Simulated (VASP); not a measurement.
# TaOs (P1) in VASP: single point with PBE

Aim: the single point of TaOs with PBE.

All numbers are computed with VASP 6.6.1; they aren't measurements. Logs are shortened: lines on timing, memory, paths and dates and some standing lists are left out, and cuts for length are marked.

## Step 1: The cell of the first run

The typed cell holds 8 atoms: a = 2.839 Å, b = 5.212 Å, c = 8.907 Å, α = 93.09°, β = 95.68°, γ = 96.30°.

## Step 2: Single point, PBE

INCAR

```
SYSTEM = TaOs
ALGO     = Fast           ! electronic algorithm
EDIFF    = 1E-7           ! SCF threshold, eV
ENCUT    = 520            ! plane-wave cutoff, eV
GGA      = PE             ! functional
ISIF     = 2              ! what is computed and relaxed
ISMEAR   = 0              ! smearing method
LASPH    = .TRUE.         ! aspherical terms in the spheres
LCHARG   = .TRUE.         ! write CHGCAR
LELF     = .TRUE.         ! ELF
LREAL    = .FALSE.        ! projectors in reciprocal space
LVHAR    = .TRUE.       
LWAVE    = .FALSE.        ! write WAVECAR
NBANDS   = 48             ! bands
NELM     = 100            ! most SCF steps
PREC     = Accurate       ! precision mode
SIGMA    = 0.1            ! smearing width, eV
```

KPOINTS

```
k-points
0
G
  6 4 2
  0 0 0
```

POSCAR

```
TaOs
1.0
    2.8388060111      0.0000000000      0.0000000000
   -0.5721935220      5.1805059447      0.0000000000
   -0.8812209094     -0.5806127125      8.8447558497
Ta Os
4 4
Direct
    0.6160715649      0.5454818380      0.5181564951
    0.5551153948      0.5242460878      0.9836512769
    0.1549376445      0.0425342972      0.4811534859
    0.0768786566      0.0287096187      0.0171025385
    0.9399450642      0.3551370850      0.2539702967
    0.8530820468      0.2439266101      0.7426143970
    0.5273648007      0.8008390761      0.2507468553
    0.2766048274      0.7924587203      0.7526046548
```

Potentials or basis: VASP PAW PBE potentials, release 64 (Ta_pv, Os).

Launch:

```console
$ cat potpaw_PBE.64/Ta_pv/POTCAR potpaw_PBE.64/Os/POTCAR > POTCAR
$ mpirun -np 1 vasp_std > vasp.out
```

OUTCAR:

```text
SYSTEM = TaOs
   EDIFF = 1E-7
   ENCUT = 520
   GGA = PE
   ISIF = 2
   ISMEAR = 0
   LASPH = .TRUE.
   LREAL = .FALSE.
   NELM = 100
   PREC = Accurate

 ion  position               nearest neighbor table
   1  0.616  0.545  0.518-   6 2.69   8 2.71   5 2.78   3 2.79   7 2.79   8 2.82   3 2.91   5 2.94
                             3 3.05   3 3.19   6 3.41
   2  0.555  0.524  0.984-   8 2.65   7 2.73   5 2.77   6 2.78   4 2.83   4 2.86   6 2.98   4 3.10
                             4 3.13   5 3.22   8 3.30
   3  0.155  0.043  0.481-   7 2.71   5 2.73   7 2.73   6 2.75   1 2.79   8 2.82   1 2.91   6 2.97
                             1 3.05   1 3.19   5 3.49
   4  0.077  0.029  0.017-   5 2.72   7 2.73   8 2.74   6 2.79   2 2.83   2 2.86   7 2.95   2 3.10
                             2 3.13   8 3.20   5 3.32
   5  0.940  0.355  0.254-   7 2.71   7 2.71   4 2.72   3 2.73   2 2.77   1 2.78   1 2.94   7 2.99
                             2 3.22   4 3.32   3 3.49
   6  0.853  0.244  0.743-   1 2.69   8 2.73   3 2.75   8 2.76   2 2.78   4 2.79   3 2.97   8 2.97
                             2 2.98   1 3.41
   7  0.527  0.801  0.251-   5 2.71   3 2.71   5 2.71   2 2.73   4 2.73   3 2.73   1 2.79   4 2.95
                             5 2.99
   8  0.277  0.792  0.753-   2 2.65   1 2.71   6 2.73   4 2.74   6 2.76   3 2.82   1 2.82   6 2.97
                             4 3.20   2 3.30

  LATTYP: Found a triclinic cell.
 ALAT       =     2.8388060111
 B/A-ratio  =     1.9919147255
 C/A-ratio  =     3.1976073977
 COS(alpha) =     0.0278439943
 COS(beta)  =     0.2156551307
 COS(gamma) =     0.4008397836

  Lattice vectors:

 A1 = (   2.8388060111,   0.0000000000,   0.0000000000)
 A2 = (   2.2666124891,   5.1805059447,   0.0000000000)
 A3 = (   1.9575851017,  -0.5806127125,   8.8447558497)

Analysis of symmetry for initial positions (statically):
=====================================================================
 Subroutine PRICEL returns:
 Original cell was already a primitive cell.

 Routine SETGRP: Setting up the symmetry group for a
 triclinic supercell.

 Subroutine GETGRP returns: Found  1 space group operations
 (whereof  1 operations were pure point group operations)
 out of a pool of  2 trial point group operations.

The static configuration has the point symmetry C_1 .

Analysis of symmetry for dynamics (positions and initial velocities):
=====================================================================
 Subroutine PRICEL returns:
 Original cell was already a primitive cell.

 Routine SETGRP: Setting up the symmetry group for a
 triclinic supercell.

 Subroutine GETGRP returns: Found  1 space group operations
 (whereof  1 operations were pure point group operations)
 out of a pool of  2 trial point group operations.

The dynamic configuration has the point symmetry C_1 .

 Subroutine INISYM returns: Found  1 space group operations
 (whereof  1 operations are pure point group operations),
 and found     1 'primitive' translations

----------------------------------------------------------------------------------------

                                     Primitive cell

  volume of cell :     130.0750

  direct lattice vectors                    reciprocal lattice vectors
     2.838806011  0.000000000  0.000000000     0.352260773  0.038907654  0.037650540
    -0.572193522  5.180505945  0.000000000     0.000000000  0.193031339  0.012671514
    -0.881220909 -0.580612713  8.844755850     0.000000000  0.000000000  0.113061346

  length of vectors
     2.838806011  5.212009907  8.907489402     0.356397280  0.193446802  0.113061346

  position of ions in fractional coordinates (direct lattice)
     0.616071565  0.545481838  0.518156495
     0.555115395  0.524246088  0.983651277
     0.154937645  0.042534297  0.481153486
     0.076878657  0.028709619  0.017102538
     0.939945064  0.355137085  0.253970297
     0.853082047  0.243926610  0.742614397
     0.527364801  0.800839076  0.250746855
     0.276604827  0.792458720  0.752604655

  ion indices of the primitive-cell ions
   primitive index   ion index
                 1           1
                 2           2
                 3           3
                 4           4
                 5           5
                 6           6
                 7           7
                 8           8

----------------------------------------------------------------------------------------

 KPOINTS: k-points

Automatic generation of k-mesh.
 Grid dimensions read from file:
 generate k-points for:    6    4    2

 Generating k-lattice:

  Cartesian coordinates                     Fractional coordinates (reciprocal lattice)
     0.058710129  0.006484609  0.006275090     0.166666667 -0.000000000  0.000000000
     0.000000000  0.048257835  0.003167879     0.000000000  0.250000000 -0.000000000
     0.000000000  0.000000000  0.056530673     0.000000000  0.000000000  0.500000000

  Length of vectors
     0.059399547  0.048361700  0.056530673

  Shift w.r.t. Gamma in fractional coordinates (k-lattice)
     0.000000000  0.000000000  0.000000000

 Subroutine IBZKPT returns following result:
 ===========================================

 Found     28 irreducible k-points:

 Following reciprocal coordinates:
            Coordinates               Weight
  0.000000  0.000000  0.000000      1.000000
  0.166667  0.000000 -0.000000      2.000000
  0.333333  0.000000 -0.000000      2.000000
  0.500000  0.000000 -0.000000      1.000000
  0.000000  0.250000 -0.000000      2.000000
  0.166667  0.250000 -0.000000      2.000000
[... 16 lines left out ...]
 -0.333333  0.250000  0.500000      2.000000
 -0.166667  0.250000  0.500000      2.000000
 [... further k-points ...]
   k-points           NKPTS =     28   k-points in BZ     NKDIM =     28   number of bands    NBANDS=     48
   number of dos      NEDOS =    301   number of ions     NIONS =      8
   total plane-waves  NPLWV =  67200
   dimension x,y,z NGX =    24 NGY =   40 NGZ =   70
   dimension x,y,z NGXF=    48 NGYF=   80 NGZF=  140
   ions per type =               4   4
   NGX,Y,Z   is equivalent  to a cutoff of  14.05, 12.76, 13.06 a.u.
   NGXF,Y,Z  is equivalent  to a cutoff of  28.11, 25.52, 26.13 a.u.
 SYSTEM =  TaOs
   PREC   = accura    normal or accurate (medium, high low for compatibility)
   ISTART =      0    job   : 0-new  1-cont  2-samecut
   ICHARG =      2    charge: 1-file 2-atom 10-const
   ISPIN  =      1    spin polarized calculation?
   LNONCOLLINEAR =      F non collinear calculations
   LSORBIT =      F    spin-orbit coupling
   LASPH  =      T    aspherical Exc in radial PAW
   ENCUT  =  520.0 eV  38.22 Ry    6.18 a.u.   5.28  9.69 16.56*2*pi/ulx,y,z
   NELM   =    100;   NELMIN=  2; NELMDL= -5     # of ELM steps
   EDIFF  = 0.1E-06   stopping-criterion for ELM
   LREAL  =      F    real-space projection
   EDIFFG = 0.1E-05   stopping-criterion for IOM
   NSW    =      0    number of steps for IOM
   IBRION =     -1    ionic relax: 0-MD 1-quasi-New 2-CG
   NFREE  =      0    steps in history (QN), initial steepest desc. (CG)
   ISIF   =      2    stress and relaxation
   ISYM   =      2    0-nonsym 1-usesym 2-fastsym
   POTIM  = 0.5000    time-step for ionic-motion
   TEBEG  =    0.0;   TEEND  =   0.0 temperature during run
   PSTRESS=    0.0 pullay stress
   NELECT =      76.0000    total number of electrons
   NUPDOWN=      -1.0000    fix difference up-down
   EMIN   =  10.00;   EMAX   =-10.00  energy-range for DOS
   EFERMI =   0.00;   METHOD = LEGACY
   ISMEAR =     0;   SIGMA  =   0.10  broadening in eV -4-tet -1-fermi 0-gaus
   EFERMI_NEDOS =   21; number of points for ismear=-14 and -15
   IALGO  =     68    algorithm
   IMIX   =      4    mixing-type and parameters
     AMIX     =   0.40;   BMIX     =  1.00
     AMIX_MAG =   1.60;   BMIX_MAG =  1.00
  volume/ion in A,a.u.               =      16.26       109.72
  Fermi-wavevector in a.u.,A,eV,Ry     =   1.368615  2.586308 25.485186  1.873108
  Thomas-Fermi vector in A             =   2.494564
   LORBIT       =      0    0 simple, 1 ext, 2 COOP (PROOUT), +10 PAW based schemes
   GGA     = PE    functional components
   LHFCALC =     F    Hartree Fock is set to
   AEXX    =    0.0000 exact exchange contribution
   IVDW    =     0    specifies the selected vdW correction
   LEPSILON=     F    determine dielectric tensor
   LRPA    =     F    only Hartree local field effects (RPA)
 non-spin polarized calculation
 RMM-DIIS sequential band-by-band and
 Gauss-broadening in eV      SIGMA  =   0.10
  energy-cutoff  :      520.00
  volume of cell :      130.07
 maximum number of plane-waves:      3529
 NGX is ok and might be reduce to    24
   NGX = 11   NGY = 19   NGZ = 33

 number of electron      76.0000000 magnetization

 Free energy of the ion-electron system (eV)
  ---------------------------------------------------
  ext. energy  EPLUGINS =         0.00000000
  ---------------------------------------------------
  free energy    TOTEN  =       -92.31605442 eV

  energy without entropy =      -92.27600570  energy(sigma->0) =      -92.29603006

 E-fermi :   7.1503     XC(G=0): -13.1576

 val. band max:        7.1446364677   @ k =   0.5000   0.5000  -0.0000
 cond. band min:       7.1523740699   @ k =  -0.3333   0.2500   0.0000
 fundamental gap:      0.0077376021
 Fermi energy:         7.1503455574

 k-point     1 :       0.0000    0.0000    0.0000
  band No.  band energies     occupation
      1     -27.5856      2.00000
      2     -27.5290      2.00000
      3     -27.2300      2.00000
      4     -27.1330      2.00000
      5     -27.1076      2.00000
      6     -27.0199      2.00000
[... 40 lines left out ...]
     47       9.6299      0.00000
     48       9.8029      0.00000

 k-point     2 :       0.1667    0.0000   -0.0000
  band No.  band energies     occupation
      1     -27.5077      2.00000
      2     -27.4532      2.00000
      3     -27.1964      2.00000
      4     -27.1050      2.00000
      5     -27.0924      2.00000
      6     -27.0063      2.00000
[... 1114 lines left out ...]
 k-point    24 :      -0.1667    0.2500    0.5000
  band No.  band energies     occupation
      1     -27.5018      2.00000
      2     -27.4393      2.00000
      3     -27.1865      2.00000
      4     -27.1013      2.00000
      5     -27.0988      2.00000
      6     -27.0140      2.00000
[... 40 lines left out ...]
     47       9.6218      0.00000
     48       9.8628      0.00000

 [... further k-points ...]

------------------------ aborting loop because EDIFF is reached ----------------------------------------

  FORCE on cell =-STRESS in cart. coord.  units (eV):
  Direction    XX          YY          ZZ          XY          YZ          ZX
  --------------------------------------------------------------------------------------
  -------------------------------------------------------------------------------------
  Total        1.6098339      2.3473926     -1.1112498     -3.0629227      1.3513378      1.5418878
  in kB       19.8288679     28.9136264    -13.6876393    -37.7270529     16.6448832     18.9919524
  external PRESSURE =      11.6849517 kB  Pullay stress =       0.0000000 kB

 VOLUME and BASIS-vectors are now :
 -----------------------------------------------------------------------------
  energy-cutoff  :      520.00
  volume of cell :      130.07
      direct lattice vectors                 reciprocal lattice vectors
     2.838806011  0.000000000  0.000000000     0.352260773  0.038907654  0.037650540
    -0.572193522  5.180505945  0.000000000     0.000000000  0.193031339  0.012671514
    -0.881220909 -0.580612713  8.844755850     0.000000000  0.000000000  0.113061346

 POSITION                                       TOTAL-FORCE (eV/Angst)
 -----------------------------------------------------------------------------------
      0.98018      2.52502      4.58297        -0.066922      0.023362      0.062526
      0.40908      2.14474      8.70016         0.315706     -0.050966     -0.269268
     -0.00850     -0.05901      4.25569         0.001183     -0.090011      0.014941
      0.18675      0.13880      0.15127        -0.069327     -0.011746      0.244034
      2.24131      1.69233      2.24631        -0.250820     -0.114001     -0.225799
      1.62775      0.83249      6.56824         0.168204     -0.229291      0.162675
      0.81789      4.00316      2.21779         0.007346     -0.115910     -0.291598
     -0.33142      3.66837      6.65660        -0.105370      0.588563      0.302490
 -----------------------------------------------------------------------------------
    total drift:                               -0.000137      0.000069      0.000163

  FREE ENERGIE OF THE ION-ELECTRON SYSTEM (eV)
  ---------------------------------------------------
  free  energy   TOTEN  =       -92.3160544196 eV

  energy  without entropy=      -92.2760056960  energy(sigma->0) =      -92.29603006
```

Run time: 9 min. Hardware: 1 thread of Oxide Virtual Turin-like, shared host; peak memory 0.29 GiB.

What came out:

| Item | Value |
| --- | --- |
| Free energy | -92.3161 eV |
| Pressure | 1.2 GPa |
| Largest force | 0.670 eV/Å |
| Band gap on the k mesh | zero (bands 38 and 39 overlap by 1.30 eV) |

Forces in eV/Å, atoms in the order of the input:
```
Ta  -0.067  0.023  0.063
Ta   0.316 -0.051 -0.269
Ta   0.001 -0.090  0.015
Ta  -0.069 -0.012  0.244
Os  -0.251 -0.114 -0.226
Os   0.168 -0.229  0.163
Os   0.007 -0.116 -0.292
Os  -0.105  0.589  0.302
```

Stress tensor (GPa, compression positive):
```
 1.98 -3.77  1.90
-3.77  2.89  1.66
 1.90  1.66 -1.37
```

Caveat: the k points lie up to 0.37 Å⁻¹ apart, too coarse for converged energies and pressures of a metal; spin-orbit coupling is left out, which moves the levels of the heavy elements.
